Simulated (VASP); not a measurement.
# BN: vibrations by perturbation theory with PBE

BN:

```
B N
1.0
     2.49824    0.00000    0.00000
    -1.24912    2.16354    0.00000
     0.00000    0.00000    6.63570
B N
2 2
Direct
  0.33333 0.66667 0.25000
  0.66667 0.33333 0.75000
  0.33333 0.66667 0.75000
  0.66667 0.33333 0.25000
```

```
Program                : VASP 6.6.1
Task                   : vibrations by perturbation theory
Functional             : PBE
Potentials or basis    : VASP PAW PBE potentials, release 64 (B, N)
Cutoff                 : 600 eV
k mesh                 : 8 × 8 × 3
Occupations            : gaussian, width 0.01 eV
Spin                   : no spin polarisation
Dipole correction      : no
Further INCAR settings : ALGO = Normal; EDIFF = 1e-08; IBRION = 8; NSW = 1
```

```yaml
Highest_phonon_frequency_at_Γ_LO-TO_splitting_left_out: 1371 cm⁻¹
```

Phonon frequencies in cm⁻¹ (negative: imaginary):
```tsv
q point	frequencies
(0.000, 0.000, 0.000)	0 0 0 43 43 124 743 795 1371 1371 1371 1371
```

Run time: 2.2 min on 1 thread of Intel(R) Xeon(R) Platinum 8375C CPU @ 2.90GHz (Ice Lake), with other jobs on the host, peak memory 0.23 GiB.

Caveat: the k points lie up to 0.36 Å⁻¹ apart; the cell stands under pressure or tension, which shifts response properties.
